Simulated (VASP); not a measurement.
# Si (Fd-3m) in VASP: further runs

Si is run at these levels: LDA; tasks: single point.

All numbers are computed with VASP 6.6.1; they aren't measurements. Logs are shortened: lines on timing, memory, paths and dates and some standing lists are left out, and cuts for length are marked.

### 1 The cell of the first run

Symmetry: Fd-3m, No. 227, cubic system. The conventional cell has a = 5.440 Å, b = 5.440 Å, c = 5.440 Å, α = 90.00°, β = 90.00°, γ = 90.00°. Within 3.1 Å of Si (site symmetry -43m) lie 4 Si at 2.36 Å.

### 2 Single point, LDA

The input, INCAR:

```
SYSTEM = Si
PREC = Accurate
ENCUT = 500
EDIFF = 1E-6
ISMEAR = 0
SIGMA = 0.1
LREAL = .FALSE.
LASPH = .TRUE.
NELM = 120
ALGO = Normal
ISIF = 2
LWAVE = .FALSE.
LCHARG = .TRUE.
LELF = .TRUE.
LVHAR = .TRUE.
NBANDS = 11
GGA_COMPAT = .FALSE.
```

The input, KPOINTS:

```
Automatic mesh
0
G
  6 6 6
  0 0 0
```

The input, POSCAR:

```
Si
1.0
    0.0000000000      2.7200000000      2.7200000000
    2.7200000000      0.0000000000      2.7200000000
    2.7200000000      2.7200000000      0.0000000000
Si
2
Direct
    0.0000000000      0.0000000000      0.0000000000
    0.2500000000      0.2500000000      0.2500000000
```

Potentials or basis: VASP PAW LDA potentials, release 64 (Si).

Command:

```console
$ cat potpaw_LDA.64/Si/POTCAR > POTCAR
$ mpirun -np 1 vasp_std > vasp.out
```

OUTCAR:

```text
SYSTEM = Si
   PREC = Accurate
   ENCUT = 500
   EDIFF = 1E-6
   ISMEAR = 0
   LREAL = .FALSE.
   LASPH = .TRUE.
   NELM = 120
   ISIF = 2

 ion  position               nearest neighbor table
   1  0.000  0.000  0.000-   2 2.36   2 2.36   2 2.36   2 2.36
   2  0.250  0.250  0.250-   1 2.36   1 2.36   1 2.36   1 2.36

  LATTYP: Found a face centered cubic cell.
 ALAT       =     5.4400000000

  Lattice vectors:

 A1 = (   0.0000000000,   2.7200000000,   2.7200000000)
 A2 = (   2.7200000000,   0.0000000000,   2.7200000000)
 A3 = (   2.7200000000,   2.7200000000,   0.0000000000)

Analysis of symmetry for initial positions (statically):
=====================================================================
 Subroutine PRICEL returns:
 Original cell was already a primitive cell.

 Routine SETGRP: Setting up the symmetry group for a
 face centered cubic supercell.

 Subroutine GETGRP returns: Found 48 space group operations
 (whereof 24 operations were pure point group operations)
 out of a pool of 48 trial point group operations.

The static configuration has the point symmetry T_d .
 The point group associated with its full space group is O_h .

Analysis of symmetry for dynamics (positions and initial velocities):
=====================================================================
 Subroutine PRICEL returns:
 Original cell was already a primitive cell.

 Routine SETGRP: Setting up the symmetry group for a
 face centered cubic supercell.

 Subroutine GETGRP returns: Found 48 space group operations
 (whereof 24 operations were pure point group operations)
 out of a pool of 48 trial point group operations.

The dynamic configuration has the point symmetry T_d .
 The point group associated with its full space group is O_h .

 Subroutine INISYM returns: Found 48 space group operations
 (whereof 24 operations are pure point group operations),
 and found     1 'primitive' translations

----------------------------------------------------------------------------------------

                                     Primitive cell

  volume of cell :      40.2473

  direct lattice vectors                    reciprocal lattice vectors
     0.000000000  2.720000000  2.720000000    -0.183823529  0.183823529  0.183823529
     2.720000000  0.000000000  2.720000000     0.183823529 -0.183823529  0.183823529
     2.720000000  2.720000000  0.000000000     0.183823529  0.183823529 -0.183823529

  length of vectors
     3.846660890  3.846660890  3.846660890     0.318391693  0.318391693  0.318391693

  position of ions in fractional coordinates (direct lattice)
     0.000000000  0.000000000  0.000000000
     0.250000000  0.250000000  0.250000000

  ion indices of the primitive-cell ions
   primitive index   ion index
                 1           1
                 2           2

----------------------------------------------------------------------------------------

 KPOINTS: Automatic mesh

Automatic generation of k-mesh.
 Grid dimensions read from file:
 generate k-points for:    6    6    6

 Generating k-lattice:

  Cartesian coordinates                     Fractional coordinates (reciprocal lattice)
    -0.030637255  0.030637255  0.030637255     0.166666667  0.000000000  0.000000000
     0.030637255 -0.030637255  0.030637255     0.000000000  0.166666667  0.000000000
     0.030637255  0.030637255 -0.030637255     0.000000000  0.000000000  0.166666667

  Length of vectors
     0.053065282  0.053065282  0.053065282

  Shift w.r.t. Gamma in fractional coordinates (k-lattice)
     0.000000000  0.000000000  0.000000000

 Subroutine IBZKPT returns following result:
 ===========================================

 Found     16 irreducible k-points:

 Following reciprocal coordinates:
            Coordinates               Weight
  0.000000  0.000000  0.000000      1.000000
  0.166667  0.000000  0.000000      8.000000
  0.333333  0.000000  0.000000      8.000000
  0.500000  0.000000  0.000000      4.000000
  0.166667  0.166667  0.000000      6.000000
  0.333333  0.166667  0.000000     24.000000
[... 8 lines left out ...]
 -0.333333  0.333333  0.166667     24.000000
 -0.333333  0.500000  0.166667     12.000000
   k-points           NKPTS =     16   k-points in BZ     NKDIM =     16   number of bands    NBANDS=     11
   number of dos      NEDOS =    301   number of ions     NIONS =      2
   total plane-waves  NPLWV =  21952
   dimension x,y,z NGX =    28 NGY =   28 NGZ =   28
   dimension x,y,z NGXF=    56 NGYF=   56 NGZF=   56
   ions per type =               2
   NGX,Y,Z   is equivalent  to a cutoff of  12.10, 12.10, 12.10 a.u.
   NGXF,Y,Z  is equivalent  to a cutoff of  24.20, 24.20, 24.20 a.u.
 SYSTEM =  Si
   PREC   = accura    normal or accurate (medium, high low for compatibility)
   ISTART =      0    job   : 0-new  1-cont  2-samecut
   ICHARG =      2    charge: 1-file 2-atom 10-const
   ISPIN  =      1    spin polarized calculation?
   LNONCOLLINEAR =      F non collinear calculations
   LSORBIT =      F    spin-orbit coupling
   LASPH  =      T    aspherical Exc in radial PAW
   ENCUT  =  500.0 eV  36.75 Ry    6.06 a.u.   7.01  7.01  7.01*2*pi/ulx,y,z
   NELM   =    120;   NELMIN=  2; NELMDL= -5     # of ELM steps
   EDIFF  = 0.1E-05   stopping-criterion for ELM
   LREAL  =      F    real-space projection
   EDIFFG = 0.1E-04   stopping-criterion for IOM
   NSW    =      0    number of steps for IOM
   IBRION =     -1    ionic relax: 0-MD 1-quasi-New 2-CG
   NFREE  =      0    steps in history (QN), initial steepest desc. (CG)
   ISIF   =      2    stress and relaxation
   ISYM   =      2    0-nonsym 1-usesym 2-fastsym
   POTIM  = 0.5000    time-step for ionic-motion
   TEBEG  =    0.0;   TEEND  =   0.0 temperature during run
   PSTRESS=    0.0 pullay stress
   NELECT =       8.0000    total number of electrons
   NUPDOWN=      -1.0000    fix difference up-down
   EMIN   =  10.00;   EMAX   =-10.00  energy-range for DOS
   EFERMI =   0.00;   METHOD = LEGACY
   ISMEAR =     0;   SIGMA  =   0.10  broadening in eV -4-tet -1-fermi 0-gaus
   EFERMI_NEDOS =   21; number of points for ismear=-14 and -15
   IALGO  =     38    algorithm
   IMIX   =      4    mixing-type and parameters
     AMIX     =   0.40;   BMIX     =  1.00
     AMIX_MAG =   1.60;   BMIX_MAG =  1.00
  volume/ion in A,a.u.               =      20.12       135.80
  Fermi-wavevector in a.u.,A,eV,Ry     =   0.955416  1.805475 12.419671  0.912820
  Thomas-Fermi vector in A             =   2.084252
   LORBIT       =      0    0 simple, 1 ext, 2 COOP (PROOUT), +10 PAW based schemes
   GGA     = CA    functional components
   LHFCALC =     F    Hartree Fock is set to
   AEXX    =    0.0000 exact exchange contribution
   IVDW    =     0    specifies the selected vdW correction
   LEPSILON=     F    determine dielectric tensor
   LRPA    =     F    only Hartree local field effects (RPA)
 non-spin polarized calculation
 Gauss-broadening in eV      SIGMA  =   0.10
  energy-cutoff  :      500.00
  volume of cell :       40.25
 maximum number of plane-waves:      1034
   NGX = 13   NGY = 13   NGZ = 13

 number of electron       8.0000001 magnetization

 Free energy of the ion-electron system (eV)
  ---------------------------------------------------
  ext. energy  EPLUGINS =         0.00000000
  ---------------------------------------------------
  free energy    TOTEN  =       -11.88917914 eV

  energy without entropy =      -11.88917890  energy(sigma->0) =      -11.88917902

 E-fermi :   6.0231     XC(G=0):  -9.5836

 val. band max:        5.7261755351   @ k =   0.0000   0.0000   0.0000
 cond. band min:       6.3338210406   @ k =   0.5000   0.5000   0.0000
 fundamental gap:      0.6076455055
 Fermi energy:         6.0231497107

 k-point     1 :       0.0000    0.0000    0.0000
  band No.  band energies     occupation
      1      -6.1985      2.00000
      2       5.7262      1.99997
      3       5.7262      1.99997
      4       5.7262      1.99997
      5       8.2440      0.00000
      6       8.2440      0.00000
      7       8.2440      0.00000
      8       8.8763      0.00000
      9      13.3752      0.00000
     10      13.4466      0.00000
     11      13.4466      0.00000

 k-point     2 :       0.1667    0.0000    0.0000
  band No.  band energies     occupation
      1      -5.8387      2.00000
      2       3.3328      2.00000
      3       5.2771      2.00000
      4       5.2771      2.00000
      5       7.9674      0.00000
      6       8.8877      0.00000
      7       8.8877      0.00000
      8      10.9998      0.00000
      9      12.7828      0.00000
     10      12.7828      0.00000
     11      14.5382      0.00000

 k-point     3 :       0.3333    0.0000    0.0000
  band No.  band energies     occupation
      1      -4.8264      2.00000
      2       0.3887      2.00000
      3       4.7310      2.00000
      4       4.7310      2.00000
      5       7.3621      0.00000
      6       9.1817      0.00000
      7       9.1817      0.00000
      8      13.3793      0.00000
      9      13.6590      0.00000
     10      13.6590      0.00000
     11      14.5991      0.00000

 k-point     4 :       0.5000    0.0000    0.0000
  band No.  band energies     occupation
      1      -3.8721      2.00000
      2      -1.2433      2.00000
      3       4.5347      2.00000
      4       4.5347      2.00000
      5       7.1339      0.00000
      6       9.0151      0.00000
      7       9.0151      0.00000
      8      13.2258      0.00000
      9      16.2273      0.00000
     10      16.2273      0.00000
     11      16.8183      0.00000
[... 127 lines left out ...]
 k-point    14 :       0.5000    0.3333    0.1667
  band No.  band energies     occupation
      1      -3.9176      2.00000
      2       0.0874      2.00000
      3       2.1480      2.00000
      4       3.4303      2.00000
      5       8.4956      0.00000
      6       9.3438      0.00000
      7       9.8686      0.00000
      8      12.6948      0.00000
      9      14.6270      0.00000
     10      15.4863      0.00000
     11      18.5617      0.00000

 k-point    15 :      -0.3333    0.3333    0.1667
  band No.  band energies     occupation
      1      -2.9348      2.00000
      2      -1.1072      2.00000
      3       1.7064      2.00000
      4       2.9621      2.00000
      5       8.9930      0.00000
      6       9.1909      0.00000
      7      11.7227      0.00000
      8      12.1355      0.00000
      9      13.1804      0.00000
     10      16.7068      0.00000
     11      17.5329      0.00000

 k-point    16 :      -0.3333    0.5000    0.1667
  band No.  band energies     occupation
      1      -1.9517      2.00000
      2      -1.9517      2.00000
      3       2.0752      2.00000
      4       2.0752      2.00000
      5       8.3831      0.00000
      6       8.3831      0.00000
      7      12.3820      0.00000
      8      12.3820      0.00000
      9      16.1695      0.00000
     10      16.1695      0.00000
     11      18.5385      0.00000

------------------------ aborting loop because EDIFF is reached ----------------------------------------

  FORCE on cell =-STRESS in cart. coord.  units (eV):
  Direction    XX          YY          ZZ          XY          YZ          ZX
  --------------------------------------------------------------------------------------
  -------------------------------------------------------------------------------------
  Total       -0.4626944     -0.4626944     -0.4626944      0.0000000      0.0000000      0.0000000
  in kB      -18.4190887    -18.4190887    -18.4190887      0.0000000      0.0000000      0.0000000
  external PRESSURE =     -18.4190887 kB  Pullay stress =       0.0000000 kB

 VOLUME and BASIS-vectors are now :
 -----------------------------------------------------------------------------
  energy-cutoff  :      500.00
  volume of cell :       40.25
      direct lattice vectors                 reciprocal lattice vectors
     0.000000000  2.720000000  2.720000000    -0.183823529  0.183823529  0.183823529
     2.720000000  0.000000000  2.720000000     0.183823529 -0.183823529  0.183823529
     2.720000000  2.720000000  0.000000000     0.183823529  0.183823529 -0.183823529

 POSITION                                       TOTAL-FORCE (eV/Angst)
 -----------------------------------------------------------------------------------
      0.00000      0.00000      0.00000         0.000000      0.000000      0.000000
      1.36000      1.36000      1.36000        -0.000000     -0.000000     -0.000000
 -----------------------------------------------------------------------------------
    total drift:                                0.000000      0.000000     -0.000000

  FREE ENERGIE OF THE ION-ELECTRON SYSTEM (eV)
  ---------------------------------------------------
  free  energy   TOTEN  =       -11.8891791361 eV

  energy  without entropy=      -11.8891788981  energy(sigma->0) =      -11.88917902
```

Run time: 7 s. Hardware: 1 thread of Intel Xeon 8481C, shared host; peak memory 0.13 GiB.

Results:

```
Free energy            : -11.8892 eV
Pressure               : -1.8 GPa
Band gap on the k mesh : 0.61 eV (least direct gap 2.52 eV)
```

A k mesh can miss the band edges.

### 3 Single point, LDA

This run uses another cell than the first one, of 19.70 Å³/atom.

The input, INCAR:

```
ALGO = Normal
EDIFF = 1E-6
ENCUT = 500
GGA_COMPAT = False
ISIF = 2
ISMEAR = 0
LASPH = True
LCHARG = False
LREAL = False
LWAVE = False
NBANDS = 11
NELM = 120
PREC = Accurate
SIGMA = 0.02
```

The input, KPOINTS:

```
k-points
0
Gamma
  12 12 12
```

The input, POSCAR:

```
Si
1.0
    0.0000000000      2.7007329269      2.7007329269
    2.7007329269      0.0000000000      2.7007329269
    2.7007329269      2.7007329269      0.0000000000
Si
2
Direct
    0.0000000000      0.0000000000      0.0000000000
    0.2500000000      0.2500000000      0.2500000000
```

Potentials or basis: VASP PAW LDA potentials, release 64 (Si).

Command:

```console
$ cat potpaw_LDA.64/Si/POTCAR > POTCAR
$ mpirun -np 1 vasp_std > vasp.out
```

Run time: 23 s. Hardware: 1 thread of Intel Xeon (Emerald Rapids), shared host; peak memory 0.14 GiB.

It converged, with:

- Free energy: -11.9197 eV
- Pressure: 0.1 GPa
- Band gap on the k mesh: 0.44 eV (least direct gap 2.53 eV)

Levels at points of the mesh, in eV from the valence-band top:
```csv
k point,band 1,band 2,band 3,band 4,band 5,band 6,band 7,band 8
"(0.00, 0.00, 0.00)",-12.07,0.00,0.00,0.00,2.53,2.53,2.53,3.40
"(0.50, 0.00, 0.00)",-9.69,-7.07,-1.21,-1.21,1.49,3.29,3.29,7.54
"(0.50, 0.50, 0.00)",-7.87,-7.87,-2.90,-2.90,0.57,0.57,10.12,10.12
```

A k mesh can miss the band edges.
